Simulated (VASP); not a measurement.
# TiS2 (v_hb.b) in VASP: single point with PBEsol+D3(BJ)

Aim: the single point of TiS2 (v_hb.b) with PBEsol+D3(BJ).

Everything below comes from runs of VASP 6.6.1. Logs are shortened: lines on timing, memory, paths and dates and some standing lists are left out, and cuts for length are marked.

**1. The cell of the first run**

The cell holds a slab with vacuum, 3 atoms: a = 3.320 Å, b = 3.320 Å, c = 24.700 Å, α = 90.00°, β = 90.00°, γ = 120.00°.

**2. Single point, PBEsol+D3(BJ)**

The input, INCAR:

```
SYSTEM = TiS2
PREC = Accurate
ENCUT = 400
EDIFF = 1E-6
ISMEAR = 0
SIGMA = 0.04
LREAL = .FALSE.
LASPH = .TRUE.
NELM = 120
ALGO = Normal
ISIF = 2
LWAVE = .FALSE.
LCHARG = .FALSE.
LDIPOL = .TRUE.
IDIPOL = 3
DIPOL = 0.5 0.5 0.633
GGA = PS
IVDW = 12
NBANDS = 19
GGA_COMPAT = .FALSE.
NELMDL = -8
```

The input, KPOINTS:

```
Automatic mesh
0
G
  12 12 1
  0 0 0
```

The input, POSCAR:

```
TiS2
1.0
    3.3202886959      0.0000000000      0.0000000000
   -1.6601443479      2.8754543586      0.0000000000
    0.0000000000      0.0000000000     24.7000000000
S Ti
2 1
Direct
    0.3333333333      0.6666666667      0.5747469094
    0.0000000000      0.0000000000      0.6910399928
    0.6666666667      0.3333333333      0.6332646764
```

Potentials or basis: VASP PAW PBE potentials, release 64 (S, Ti_sv).

Run with:

```bash
$ cat potpaw_PBE.64/S/POTCAR potpaw_PBE.64/Ti_sv/POTCAR > POTCAR
$ mpirun -np 1 vasp_std > vasp.out
```

OUTCAR:

```text
SYSTEM = TiS2
   PREC = Accurate
   ENCUT = 400
   EDIFF = 1E-6
   ISMEAR = 0
   LREAL = .FALSE.
   LASPH = .TRUE.
   NELM = 120
   ISIF = 2
   GGA = PS
   IVDW = 12
   NELMDL = -8
 IVDW          = 12

 ion  position               nearest neighbor table
   1  0.333  0.667  0.575-   3 2.40   3 2.40   3 2.40
   2  0.000  0.000  0.691-   3 2.39   3 2.39   3 2.39
   3  0.667  0.333  0.633-   2 2.39   2 2.39   2 2.39   1 2.40   1 2.40   1 2.40

  LATTYP: Found a hexagonal cell.
 ALAT       =     3.3202886959
 C/A-ratio  =     7.4391121563

  Lattice vectors:

 A1 = (   3.3202886959,   0.0000000000,   0.0000000000)
 A2 = (  -1.6601443479,   2.8754543586,   0.0000000000)
 A3 = (   0.0000000000,   0.0000000000,  24.7000000000)

Analysis of symmetry for initial positions (statically):
=====================================================================
 Subroutine PRICEL returns:
 Original cell was already a primitive cell.

 Routine SETGRP: Setting up the symmetry group for a
 hexagonal supercell.

 Subroutine GETGRP returns: Found  6 space group operations
 (whereof  6 operations were pure point group operations)
 out of a pool of 24 trial point group operations.

The static configuration has the point symmetry C_3v.

Analysis of symmetry for dynamics (positions and initial velocities):
=====================================================================
 Subroutine PRICEL returns:
 Original cell was already a primitive cell.

 Routine SETGRP: Setting up the symmetry group for a
 hexagonal supercell.

 Subroutine GETGRP returns: Found  6 space group operations
 (whereof  6 operations were pure point group operations)
 out of a pool of 24 trial point group operations.

The dynamic configuration has the point symmetry C_3v.

 Subroutine INISYM returns: Found  6 space group operations
 (whereof  6 operations are pure point group operations),
 and found     1 'primitive' translations

----------------------------------------------------------------------------------------

                                     Primitive cell

  volume of cell :     235.8193

  direct lattice vectors                    reciprocal lattice vectors
     3.320288696  0.000000000  0.000000000     0.301178630  0.173885563  0.000000000
    -1.660144348  2.875454359  0.000000000     0.000000000  0.347771126  0.000000000
     0.000000000  0.000000000 24.700000000     0.000000000  0.000000000  0.040485830

  length of vectors
     3.320288696  3.320288696 24.700000000     0.347771126  0.347771126  0.040485830

  position of ions in fractional coordinates (direct lattice)
     0.333333333  0.666666667  0.574746909
     0.000000000  0.000000000  0.691039993
     0.666666667  0.333333333  0.633264676

  ion indices of the primitive-cell ions
   primitive index   ion index
                 1           1
                 2           2
                 3           3

----------------------------------------------------------------------------------------

 KPOINTS: Automatic mesh

Automatic generation of k-mesh.
 Grid dimensions read from file:
 generate k-points for:   12   12    1

 Generating k-lattice:

  Cartesian coordinates                     Fractional coordinates (reciprocal lattice)
     0.025098219  0.014490464  0.000000000     0.083333333  0.000000000  0.000000000
     0.000000000  0.028980927  0.000000000     0.000000000  0.083333333  0.000000000
     0.000000000  0.000000000  0.040485830     0.000000000  0.000000000  1.000000000

  Length of vectors
     0.028980927  0.028980927  0.040485830

  Shift w.r.t. Gamma in fractional coordinates (k-lattice)
     0.000000000  0.000000000  0.000000000

 Subroutine IBZKPT returns following result:
 ===========================================

 Found     19 irreducible k-points:

 Following reciprocal coordinates:
            Coordinates               Weight
  0.000000  0.000000  0.000000      1.000000
  0.083333  0.000000  0.000000      6.000000
  0.166667  0.000000  0.000000      6.000000
  0.250000  0.000000  0.000000      6.000000
  0.333333  0.000000  0.000000      6.000000
  0.416667  0.000000  0.000000      6.000000
[... 11 lines left out ...]
  0.333333  0.250000  0.000000     12.000000
  0.333333  0.333333  0.000000      2.000000
   k-points           NKPTS =     19   k-points in BZ     NKDIM =     19   number of bands    NBANDS=     19
   number of dos      NEDOS =    301   number of ions     NIONS =      3
   total plane-waves  NPLWV =  93312
   dimension x,y,z NGX =    24 NGY =   24 NGZ =  162
   dimension x,y,z NGXF=    48 NGYF=   48 NGZF=  324
   ions per type =               2   1
   NGX,Y,Z   is equivalent  to a cutoff of  12.02, 12.02, 10.90 a.u.
   NGXF,Y,Z  is equivalent  to a cutoff of  24.03, 24.03, 21.81 a.u.
 SYSTEM =  TiS2
   PREC   = accura    normal or accurate (medium, high low for compatibility)
   ISTART =      0    job   : 0-new  1-cont  2-samecut
   ICHARG =      2    charge: 1-file 2-atom 10-const
   ISPIN  =      1    spin polarized calculation?
   LNONCOLLINEAR =      F non collinear calculations
   LSORBIT =      F    spin-orbit coupling
   LASPH  =      T    aspherical Exc in radial PAW
   ENCUT  =  400.0 eV  29.40 Ry    5.42 a.u.   5.41  5.41 40.28*2*pi/ulx,y,z
   NELM   =    120;   NELMIN=  2; NELMDL= -8     # of ELM steps
   EDIFF  = 0.1E-05   stopping-criterion for ELM
   LREAL  =      F    real-space projection
   EDIFFG = 0.1E-04   stopping-criterion for IOM
   NSW    =      0    number of steps for IOM
   IBRION =     -1    ionic relax: 0-MD 1-quasi-New 2-CG
   NFREE  =      0    steps in history (QN), initial steepest desc. (CG)
   ISIF   =      2    stress and relaxation
   ISYM   =      2    0-nonsym 1-usesym 2-fastsym
   POTIM  = 0.5000    time-step for ionic-motion
   TEBEG  =    0.0;   TEEND  =   0.0 temperature during run
   PSTRESS=    0.0 pullay stress
   NELECT =      24.0000    total number of electrons
   NUPDOWN=      -1.0000    fix difference up-down
   EMIN   =  10.00;   EMAX   =-10.00  energy-range for DOS
   EFERMI =   0.00;   METHOD = LEGACY
   ISMEAR =     0;   SIGMA  =   0.04  broadening in eV -4-tet -1-fermi 0-gaus
   EFERMI_NEDOS =   21; number of points for ismear=-14 and -15
   IALGO  =     38    algorithm
   IMIX   =      4    mixing-type and parameters
     AMIX     =   0.40;   BMIX     =  1.00
     AMIX_MAG =   1.60;   BMIX_MAG =  1.00
  volume/ion in A,a.u.               =      78.61       530.46
  Fermi-wavevector in a.u.,A,eV,Ry     =   0.764338  1.444389  7.948696  0.584213
  Thomas-Fermi vector in A             =   1.864218
   LORBIT       =      0    0 simple, 1 ext, 2 COOP (PROOUT), +10 PAW based schemes
   GGA     = PS    functional components
   LHFCALC =     F    Hartree Fock is set to
   AEXX    =    0.0000 exact exchange contribution
   IVDW    =    12    specifies the selected vdW correction
   LEPSILON=     F    determine dielectric tensor
   LRPA    =     F    only Hartree local field effects (RPA)
 non-spin polarized calculation
 Gauss-broadening in eV      SIGMA  =   0.04
  energy-cutoff  :      400.00
  volume of cell :      235.82
 maximum number of plane-waves:      4365
 NGX is ok and might be reduce to    24
   NGX = 11   NGY = 11   NGZ = 81

 dipolmoment           0.000000      0.000000      0.000196 electrons x Angstroem

 number of electron      24.0000002 magnetization

 dipolmoment           0.000000      0.000000     -0.002568 electrons x Angstroem

 Free energy of the ion-electron system (eV)
  ---------------------------------------------------
  ext. energy  EPLUGINS =         0.00000000
  ---------------------------------------------------
  free energy    TOTEN  =       -21.06248735 eV

  energy without entropy =      -21.06178651  energy(sigma->0) =      -21.06213693

 E-fermi :  -3.0602     XC(G=0):  -2.8472

 val. band max:       -3.0651872085   @ k =   0.5000   0.0000   0.0000
 cond. band min:      -3.0133435193   @ k =   0.4167   0.0000   0.0000
 fundamental gap:      0.0518436892
 Fermi energy:        -3.0602432078

 k-point     1 :       0.0000    0.0000    0.0000
  band No.  band energies     occupation
      1     -60.2717      2.00000
      2     -36.6348      2.00000
      3     -36.5602      2.00000
      4     -36.5602      2.00000
      5     -16.7739      2.00000
      6     -15.5331      2.00000
[... 11 lines left out ...]
     18       2.2496      0.00000
     19       2.4301      0.00000

 k-point     2 :       0.0833    0.0000    0.0000
  band No.  band energies     occupation
      1     -60.2705      2.00000
      2     -36.6324      2.00000
      3     -36.5721      2.00000
      4     -36.5629      2.00000
      5     -16.6839      2.00000
      6     -15.4995      2.00000
[... 11 lines left out ...]
     18       2.3990      0.00000
     19       2.5620      0.00000

 k-point     3 :       0.1667    0.0000    0.0000
  band No.  band energies     occupation
      1     -60.2672      2.00000
      2     -36.6259      2.00000
      3     -36.6046      2.00000
      4     -36.5702      2.00000
      5     -16.4260      2.00000
      6     -15.4052      2.00000
[... 11 lines left out ...]
     18       2.7909      0.00000
     19       2.9409      0.00000

 k-point     4 :       0.2500    0.0000    0.0000
  band No.  band energies     occupation
      1     -60.2627      2.00000
      2     -36.6490      2.00000
      3     -36.6165      2.00000
      4     -36.5802      2.00000
      5     -16.0402      2.00000
      6     -15.2687      2.00000
[... 297 lines left out ...]
     18       4.5046      0.00000
     19       4.7329      0.00000

 k-point    18 :       0.3333    0.2500    0.0000
  band No.  band energies     occupation
      1     -60.2520      2.00000
      2     -36.7036      2.00000
      3     -36.6525      2.00000
      4     -36.5953      2.00000
      5     -14.9444      2.00000
      6     -14.8595      2.00000
[... 11 lines left out ...]
     18       4.5992      0.00000
     19       4.8409      0.00000

 k-point    19 :       0.3333    0.3333    0.0000
  band No.  band energies     occupation
      1     -60.2514      2.00000
      2     -36.6821      2.00000
      3     -36.6812      2.00000
      4     -36.5941      2.00000
      5     -14.8819      2.00000
      6     -14.8252      2.00000
[... 11 lines left out ...]
     18       4.6405      0.00000
     19       5.3282      0.00000

------------------------ aborting loop because EDIFF is reached ----------------------------------------

 vacuum level on the upper side and lower side of the slab       (xc-potential included)        -0.031         0.016

 Edisp (eV)   -0.64666

 E8    (eV) :    -0.4239

  FORCE on cell =-STRESS in cart. coord.  units (eV):
  Direction    XX          YY          ZZ          XY          YZ          ZX
  --------------------------------------------------------------------------------------
  -------------------------------------------------------------------------------------
  Total      -0.10999    -0.10999    -0.17264    -0.00000    -0.00000    -0.00000
  in kB      -0.74728    -0.74728    -1.17294    -0.00000    -0.00000    -0.00000
  external pressure =       -0.89 kB  Pullay stress =        0.00 kB

 VOLUME and BASIS-vectors are now :
 -----------------------------------------------------------------------------
  energy-cutoff  :      400.00
  volume of cell :      235.82
      direct lattice vectors                 reciprocal lattice vectors
     3.320288696  0.000000000  0.000000000     0.301178630  0.173885563  0.000000000
    -1.660144348  2.875454359  0.000000000     0.000000000  0.347771126  0.000000000
     0.000000000  0.000000000 24.700000000     0.000000000  0.000000000  0.040485830

 POSITION                                       TOTAL-FORCE (eV/Angst)
 -----------------------------------------------------------------------------------
     -0.00000      1.91697     14.19625         0.000000      0.000000      0.097660
      0.00000      0.00000     17.06869         0.000000      0.000000      0.046529
      1.66014      0.95848     15.64164        -0.000000     -0.000000     -0.144189
 -----------------------------------------------------------------------------------
    total drift:                               -0.000000     -0.000000     -0.000193

  FREE ENERGIE OF THE ION-ELECTRON SYSTEM (eV)
  ---------------------------------------------------
  free  energy   TOTEN  =       -21.7091461335 eV

  energy  without entropy=      -21.7084452921  energy(sigma->0) =      -21.70879571

 vacuum level on the upper side and lower side of the slab         2.657         2.706
```

Run time: 51 s. Hardware: 1 thread of Intel Xeon 6975P-C (Granite Rapids), shared host; peak memory 0.3 GiB.

What came out:

| Property | Result |
| --- | --- |
| Free energy | -21.7091 eV |
| Largest force | 0.144 eV/Å |
| Band gap on the k mesh | zero (band 12 reaches -2.78 eV, above the bottom of band 13 at -3.07 eV) |
| Dispersion energy per atom | -0.216 eV |

Forces on the atoms (eV/Å):
```
S    0.000  0.000  0.098
S    0.000  0.000  0.047
Ti   0.000  0.000 -0.144
```

Caveat: the PAW data sets were made with another functional, which shifts forces and pressure a little.
